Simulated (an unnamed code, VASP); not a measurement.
**BaTiO3 in VASP and in the unnamed code**

```
CELL_PARAMETERS angstrom
4.00600 -0.04006 -0.04006
-0.04006 4.00600 -0.04006
-0.04006 -0.04006 4.00600
ATOMIC_POSITIONS crystal
Ba 0.50000 0.50000 0.50000
Ti 0.00000 0.00000 0.00000
O 0.50000 0.00000 0.00000
O 0.00000 0.50000 0.00000
O 0.00000 0.00000 0.50000
```

Alike in both runs: task single point; functional PBEsol; k mesh 6 × 6 × 6; occupations gaussian, width 0.05 eV; no spin polarisation.

|  | VASP | unnamed code |
| --- | --- | --- |
| version | VASP 6.6.1 | unnamed code |
| potentials or method | VASP PAW PBE potentials, release 64 (Ba_sv, Ti_sv, O_h), cutoff 1340 eV | plane waves, PAW |
| valence electrons in the cell | 40 | 40 |

```tsv
	VASP	unnamed code	unnamed code less VASP
pressure (GPa)	-2.9	-4.5	-1.63
traceless stress, the component that is largest in VASP (GPa)	2.52	2.41	-0.105
```

VASP's potentials were made for PBE, not for PBEsol.

Neither program's run includes spin-orbit coupling.
